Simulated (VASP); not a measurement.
# CrB3S2 (P6/mmm) in VASP: further runs

CrB3S2 is run at these levels: PBE; tasks: relaxation of cell and atoms.

Everything below comes from runs of VASP 6.6.1. Logs are shortened: lines on timing, memory, paths and dates and some standing lists are left out, and cuts for length are marked.

### 1 The cell of the first run

The structure is hexagonal, space group P6/mmm (No. 191). Conventional cell: a = 4.169 Å, b = 4.169 Å, c = 7.177 Å, α = 90.00°, β = 90.00°, γ = 120.00°. Within 2.7 Å of Cr (site symmetry 6/mmm) lie 2 B at 2.01 Å and 6 S at 2.41 Å. Within 2.1 Å of B (site symmetry 6/mmm) lie 2 B at 1.58 Å. B (site symmetry 6mm) has 1 B at 1.58 Å and 1 Cr at 2.01 Å within 2.1 Å. S (site symmetry -6m2) has 3 S at 2.41 Å and 3 Cr at 2.41 Å and 6 B at 3.14 Å within 3.2 Å.

The cell was built from a structure type or drawn by symmetry, and may not be a known phase.

### 2 Relaxation of cell and atoms, PBE

File INCAR:

```
PREC     = Accurate       # precision mode
ENCUT    = 600            # plane-wave cutoff, eV
EDIFF    = 1E-6           # SCF threshold, eV
ISMEAR   = 0              # smearing method
SIGMA    = 0.1            # smearing width, eV
LREAL    = False          # projectors in reciprocal space
LASPH    = True           # aspherical terms in the spheres
NELM     = 100            # most SCF steps
ALGO     = Normal         # electronic algorithm
ISIF     = 3              # what is computed and relaxed
LWAVE    = False          # write WAVECAR
LCHARG   = False          # write CHGCAR
GGA      = PE             # functional
IBRION   = 2              # ionic algorithm
NSW      = 90             # ionic steps
EDIFFG   = -0.04          # ionic threshold
```

File KPOINTS:

```
regular mesh
0
Gamma
  6 6 4
```

File POSCAR:

```
CrB3S2
1.0
    4.1688816521      0.0000000000      0.0000000000
   -2.0844408261      3.6103574161      0.0000000000
    0.0000000000      0.0000000000      7.1773073501
Cr B S
1 3 2
Direct
    0.0000000000      0.0000000000      0.5000000000
    0.0000000000      0.0000000000      0.0000000000
    0.0000000000      0.0000000000      0.7803332799
    0.0000000000      0.0000000000      0.2196667201
    0.3333333333      0.6666666667      0.5000000000
    0.6666666667      0.3333333333      0.5000000000
```

Potentials or basis: VASP PAW PBE potentials, release 64 (Cr_pv, B, S).

Launch:

```bash
$ cat potpaw_PBE.64/Cr_pv/POTCAR potpaw_PBE.64/B/POTCAR potpaw_PBE.64/S/POTCAR > POTCAR
$ mpirun -np 1 vasp_std > vasp.out
```

OUTCAR:

```text
PREC = Accurate
   ENCUT = 600
   EDIFF = 1E-6
   ISMEAR = 0
   LREAL = False
   LASPH = True
   NELM = 100
   ISIF = 3
   GGA = PE
   IBRION = 2
   NSW = 90
   EDIFFG = -0.04

 ion  position               nearest neighbor table
   1  0.000  0.000  0.500-   3 2.01   4 2.01   5 2.41   6 2.41   6 2.41   5 2.41   6 2.41   5 2.41

   2  0.000  0.000  0.000-   3 1.58   4 1.58
   3  0.000  0.000  0.780-   2 1.58   1 2.01
   4  0.000  0.000  0.220-   2 1.58   1 2.01
   5  0.333  0.667  0.500-   6 2.41   6 2.41   1 2.41   1 2.41   1 2.41   6 2.41
   6  0.667  0.333  0.500-   5 2.41   5 2.41   1 2.41   1 2.41   1 2.41   5 2.41

  LATTYP: Found a hexagonal cell.
 ALAT       =     4.1688816521
 C/A-ratio  =     1.7216385470

  Lattice vectors:

 A1 = (   4.1688816521,   0.0000000000,   0.0000000000)
 A2 = (  -2.0844408261,   3.6103574161,   0.0000000000)
 A3 = (   0.0000000000,   0.0000000000,   7.1773073501)

Analysis of symmetry for initial positions (statically):
=====================================================================
 Subroutine PRICEL returns:
 Original cell was already a primitive cell.

 Routine SETGRP: Setting up the symmetry group for a
 hexagonal supercell.

 Subroutine GETGRP returns: Found 24 space group operations
 (whereof 24 operations were pure point group operations)
 out of a pool of 24 trial point group operations.

The static configuration has the point symmetry D_6h.

Analysis of symmetry for dynamics (positions and initial velocities):
=====================================================================
 Subroutine PRICEL returns:
 Original cell was already a primitive cell.

 Routine SETGRP: Setting up the symmetry group for a
 hexagonal supercell.

 Subroutine GETGRP returns: Found 24 space group operations
 (whereof 24 operations were pure point group operations)
 out of a pool of 24 trial point group operations.

The dynamic configuration has the point symmetry D_6h.

 Subroutine INISYM returns: Found 24 space group operations
 (whereof 24 operations are pure point group operations),
 and found     1 'primitive' translations

----------------------------------------------------------------------------------------

                                     Primitive cell

  volume of cell :     108.0267

  direct lattice vectors                    reciprocal lattice vectors
[... 80 lines left out ...]
   NGXF,Y,Z  is equivalent  to a cutoff of  28.71, 28.71, 27.80 a.u.
 SYSTEM =  unknown system
   PREC   = accura    normal or accurate (medium, high low for compatibility)
   ISTART =      0    job   : 0-new  1-cont  2-samecut
   ICHARG =      2    charge: 1-file 2-atom 10-const
   ISPIN  =      1    spin polarized calculation?
   LNONCOLLINEAR =      F non collinear calculations
   LSORBIT =      F    spin-orbit coupling
   LASPH  =      T    aspherical Exc in radial PAW
   ENCUT  =  600.0 eV  44.10 Ry    6.64 a.u.   8.33  8.33 14.33*2*pi/ulx,y,z
   NELM   =    100;   NELMIN=  2; NELMDL= -5     # of ELM steps
   EDIFF  = 0.1E-05   stopping-criterion for ELM
   LREAL  =      F    real-space projection
   EDIFFG = -.4E-01   stopping-criterion for IOM
   NSW    =     90    number of steps for IOM
   IBRION =      2    ionic relax: 0-MD 1-quasi-New 2-CG
   NFREE  =      1    steps in history (QN), initial steepest desc. (CG)
   ISIF   =      3    stress and relaxation
   ISYM   =      2    0-nonsym 1-usesym 2-fastsym
   POTIM  = 0.5000    time-step for ionic-motion
   TEBEG  =    0.0;   TEEND  =   0.0 temperature during run
   PSTRESS=    0.0 pullay stress
   NELECT =      33.0000    total number of electrons
   NUPDOWN=      -1.0000    fix difference up-down
   EMIN   =  10.00;   EMAX   =-10.00  energy-range for DOS
   EFERMI =   0.00;   METHOD = LEGACY
   ISMEAR =     0;   SIGMA  =   0.10  broadening in eV -4-tet -1-fermi 0-gaus
   EFERMI_NEDOS =   21; number of points for ismear=-14 and -15
   IALGO  =     38    algorithm
   IMIX   =      4    mixing-type and parameters
     AMIX     =   0.40;   BMIX     =  1.00
     AMIX_MAG =   1.60;   BMIX_MAG =  1.00
  volume/ion in A,a.u.               =      18.00       121.50
  Fermi-wavevector in a.u.,A,eV,Ry     =   1.102560  2.083537 16.539777  1.215639
  Thomas-Fermi vector in A             =   2.239005
   LORBIT       =      0    0 simple, 1 ext, 2 COOP (PROOUT), +10 PAW based schemes
   GGA     = PE    functional components
   LHFCALC =     F    Hartree Fock is set to
   AEXX    =    0.0000 exact exchange contribution
   IVDW    =     0    specifies the selected vdW correction
   LEPSILON=     F    determine dielectric tensor
   LRPA    =     F    only Hartree local field effects (RPA)
 conjugate gradient relaxation of ions
 non-spin polarized calculation
 Gauss-broadening in eV      SIGMA  =   0.10
  energy-cutoff  :      600.00
  volume of cell :      108.03
 maximum number of plane-waves:      3624
 NGX is ok and might be reduce to    36
   NGX = 17   NGY = 17   NGZ = 29

--------------------------------------- Ionic step        1  -------------------------------------------

 number of electron      32.9999994 magnetization

 Free energy of the ion-electron system (eV)
  ---------------------------------------------------
  ext. energy  EPLUGINS =         0.00000000
  ---------------------------------------------------
  free energy    TOTEN  =       -30.76188867 eV

  energy without entropy =      -30.73291916  energy(sigma->0) =      -30.74740391

------------------------ aborting loop because EDIFF is reached ----------------------------------------

  FORCE on cell =-STRESS in cart. coord.  units (eV):
  Direction    XX          YY          ZZ          XY          YZ          ZX
  --------------------------------------------------------------------------------------
  -------------------------------------------------------------------------------------
  Total        0.0420513      0.0420513      0.1885298     -0.0000000     -0.0000000     -0.0000000
  in kB        0.6236756      0.6236756      2.7961426     -0.0000000     -0.0000000     -0.0000000
  external PRESSURE =       1.3478313 kB  Pullay stress =       0.0000000 kB
[... 67 lines left out ...]
--------------------------------------- Ionic step        3  -------------------------------------------

 number of electron      32.9999994 magnetization

 Free energy of the ion-electron system (eV)
  ---------------------------------------------------
  ext. energy  EPLUGINS =         0.00000000
  ---------------------------------------------------
  free energy    TOTEN  =       -30.76198655 eV

  energy without entropy =      -30.73309279  energy(sigma->0) =      -30.74753967

 E-fermi :   2.4380     XC(G=0):  -8.8678

 val. band max:        2.3936978400   @ k =   0.1667  -0.0000   0.0000
 cond. band min:       2.4435457470   @ k =   0.5000  -0.0000   0.0000
 fundamental gap:      0.0498479071
 Fermi energy:         2.4380063353

 k-point     1 :       0.0000    0.0000    0.0000
  band No.  band energies     occupation
      1     -40.6921      2.00000
      2     -40.6921      2.00000
      3     -40.6639      2.00000
      4     -13.7136      2.00000
      5      -7.0716      2.00000
      6      -5.6845      2.00000
[... 505 lines left out ...]
  FREE ENERGIE OF THE ION-ELECTRON SYSTEM (eV)
  ---------------------------------------------------
  free  energy   TOTEN  =       -30.7619865465 eV

  energy  without entropy=      -30.7330927933  energy(sigma->0) =      -30.74753967

 reached required accuracy - stopping structural energy minimisation
```

CONTCAR:

```text
CrB3S2
   1.00000000000000
     4.1694665820664394   -0.0000000000000081   -0.0000000000000000
    -2.0847332910832339    3.6108639803103801   -0.0000000000000000
    -0.0000000000000000   -0.0000000000000000    7.1818222319946736
  Cr              B               S
     1     3     2
Direct
     0.0000000000000000    0.0000000000000000    0.5000000000000000
     0.0000000000000000    0.0000000000000000    1.0000000000000000
     0.0000000000000000    0.0000000000000000    0.7801777683248602
     0.0000000000000000    0.0000000000000000    0.2198222316751397
     0.3333333332999970    0.6666666667000030    0.5000000000000000
     0.6666666667000030    0.3333333332999970    0.5000000000000000

  0.00000000E+00  0.00000000E+00  0.00000000E+00
  0.00000000E+00  0.00000000E+00  0.00000000E+00
  0.00000000E+00  0.00000000E+00  0.00000000E+00
  0.00000000E+00  0.00000000E+00  0.00000000E+00
  0.00000000E+00  0.00000000E+00  0.00000000E+00
  0.00000000E+00  0.00000000E+00  0.00000000E+00
```

It took 2.1 min on 1 thread of Intel Xeon Platinum 8488C (Sapphire Rapids), shared host; peak memory 0.31 GiB.

Results:

```
Free energy                           : -30.7620 eV
Relaxed volume                        : 18.02 Å³/atom
Relaxed cell                          : a = 4.169 Å, b = 4.169 Å, c = 7.182 Å, α = 90.00°, β = 90.00°, γ = 120.00°
Space group after relaxing (to 0.1 Å) : P6/mmm (No. 191)
Energy gained by relaxing             : 0.0 meV/atom
Ionic steps                           : 3
Pressure after relaxing               : 0.0 GPa
Largest force after relaxing          : 0.010 eV/Å
Band gap on the k mesh                : zero (an odd number of electrons rules out a gap without spin polarisation)
```

Forces on the atoms (eV/Å):
```
Cr   0.000  0.000  0.000
B    0.000  0.000  0.000
B    0.000  0.000 -0.010
B    0.000  0.000  0.010
S    0.000  0.000  0.000
S    0.000  0.000  0.000
```

Final structure:
```cif
data_structure
_symmetry_space_group_name_H-M 'P 1'
_symmetry_Int_Tables_number 1
_cell_length_a 4.1695
_cell_length_b 4.1695
_cell_length_c 7.1818
_cell_angle_alpha 90.000
_cell_angle_beta 90.000
_cell_angle_gamma 120.000
_cell_volume 108.13
loop_
_atom_site_label
_atom_site_type_symbol
_atom_site_fract_x
_atom_site_fract_y
_atom_site_fract_z
_atom_site_occupancy
Cr1 Cr 0.00000 0.00000 0.50000 1
B1 B 0.00000 0.00000 0.00000 1
B2 B 0.00000 0.00000 0.78018 1
B3 B 0.00000 0.00000 0.21982 1
S1 S 0.33333 0.66667 0.50000 1
S2 S 0.66667 0.33333 0.50000 1
```

Caveat: the run has no spin polarisation. Spin polarisation is off, so any magnetic state and its effect on volume and gap are missing.

### 3 Relaxation of cell and atoms, PBE, collinear spin, ferromagnetic start

This run uses another cell than the first one, of 15.80 Å³/atom.

File INCAR:

```
ALGO = Normal
EDIFF = 1E-6
EDIFFG = -0.04
ENCUT = 600
GGA = PE
IBRION = 2
ISIF = 3
ISMEAR = 0
ISPIN = 2
LASPH = True
LCHARG = False
LMAXMIX = 4
LORBIT = 11
LREAL = False
LWAVE = False
MAGMOM = 3 0 0 0 0 0
NELM = 150
NSW = 90
PREC = Accurate
SIGMA = 0.1
```

File KPOINTS:

```
k-points
0
Gamma
  6 6 2
```

File POSCAR:

```
CrB3S2
1.0
    3.8044010600      0.0000000000      0.0000000000
   -1.9022005300      3.2947079600      0.0000000000
    0.0000000000      0.0000000000      7.5611337100
Cr B S
1 3 2
Direct
    0.0000000000      0.0000000000      0.5000000000
    0.0000000000      0.0000000000      0.0000000000
    0.0000000000      0.0000000000      0.7288393000
    0.0000000000      0.0000000000      0.2711607000
    0.3333333300      0.6666666700      0.5000000000
    0.6666666700      0.3333333300      0.5000000000
```

Potentials or basis: VASP PAW PBE potentials, release 64 (Cr_pv, B, S).

Launch:

```bash
$ cat potpaw_PBE.64/Cr_pv/POTCAR potpaw_PBE.64/B/POTCAR potpaw_PBE.64/S/POTCAR > POTCAR
$ mpirun -np 1 vasp_std > vasp.out
```

It took 14 min on 1 thread of Intel Xeon Platinum 8488C (Sapphire Rapids), shared host; peak memory 0.3 GiB.

The run converged. Its results:

| Quantity | Value |
| --- | --- |
| Free energy | -30.7281 eV |
| Relaxed volume | 18.04 Å³/atom |
| Relaxed cell | a = 4.175 Å, b = 4.175 Å, c = 7.168 Å, α = 90.00°, β = 90.00°, γ = 120.00° |
| Space group after relaxing (to 0.1 Å) | P6/mmm (No. 191) |
| Energy gained by relaxing | 908.5 meV/atom |
| Ionic steps | 10 |
| Pressure after relaxing | 0.1 GPa |
| Largest force after relaxing | 0.007 eV/Å |
| Net moment | 0.00 μB per cell |
| Valence electrons inside the program's atomic spheres | Cr 11.07; B 1.88, 1.72 (each value once); S 3.60 |

Forces in eV/Å, atoms in the order of the input:
```
Cr   0.000  0.000  0.000
B    0.000  0.000  0.000
B    0.000  0.000  0.007
B    0.000  0.000 -0.007
S    0.000  0.000  0.000
S    0.000  0.000  0.000
```

Stress tensor (GPa, compression positive):
```
-0.03  0.00  0.00
 0.00 -0.03  0.00
 0.00  0.00  0.23
```

The path:
```
step  energy change (eV)  largest force (eV/Å)  pressure (GPa)  volume (Å³)
   1              0.0000                9.1011           22.44        94.77
   2             -4.6689                0.2124           -9.11       127.92
   3             -4.8332                1.3627           -8.12       121.01
   4             -4.9743                3.9341            3.45       108.23
   5             -5.3783                0.6627           -3.07       113.61
   6             -5.3786                0.7290           -2.92       113.46
   7             -5.4499                0.1515           -0.22       108.50
   8             -5.4499                0.1363           -0.26       108.58
   9             -5.4506                0.0522            0.15       108.07
  10             -5.4507                0.0065            0.06       108.22
```

Final structure:
```yaml
crystal:
  lattice:
    - [4.17539, 0.00000, 0.00000]
    - [-2.08770, 3.61600, 0.00000]
    - [0.00000, 0.00000, 7.16787]
  atoms:
    - { symbol: Cr, position: [0.00000, 0.00000, 0.50000] }
    - { symbol: B, position: [0.00000, 0.00000, 0.00000] }
    - { symbol: B, position: [0.00000, 0.00000, 0.78012] }
    - { symbol: B, position: [0.00000, 0.00000, 0.21988] }
    - { symbol: S, position: [0.33333, 0.66667, 0.50000] }
    - { symbol: S, position: [0.66667, 0.33333, 0.50000] }
```

Levels at points of the mesh, in eV from the Fermi level:
Spin up:
```csv
k point,band 14,band 15,band 16,band 17,band 18,band 19
"(0.00, 0.00, 0.00)",-1.02,-1.02,0.30,0.73,0.73,0.96
"(0.50, 0.00, 0.00)",-1.30,-1.27,-0.02,0.06,0.54,0.90
"(0.00, 0.00, 0.50)",-1.25,-1.25,0.30,0.41,1.12,1.12
"(0.50, 0.00, 0.50)",-1.56,-0.46,-0.45,0.54,0.83,0.87
```
Spin down:
| k point | band 13 | band 14 | band 15 | band 16 | band 17 | band 18 | band 19 | band 20 |
| --- | --- | --- | --- | --- | --- | --- | --- | --- |
| (0.00, 0.00, 0.00) | -1.77 | -1.02 | -1.02 | 0.30 | 0.73 | 0.73 | 0.96 | 1.95 |
| (0.50, 0.00, 0.00) | -2.08 | -1.30 | -1.27 | -0.02 | 0.06 | 0.54 | 0.90 | 0.96 |
| (0.00, 0.00, 0.50) | -1.68 | -1.25 | -1.25 | 0.30 | 0.41 | 1.12 | 1.12 | 1.95 |
| (0.50, 0.00, 0.50) | -2.08 | -1.56 | -0.46 | -0.45 | 0.54 | 0.83 | 0.87 | 0.93 |

Caveat: the k points lie up to 0.44 Å⁻¹ apart in the final cell. With open d or f shells a metallic result of PBE can be an artefact of self-interaction; +U or a hybrid may open a gap.
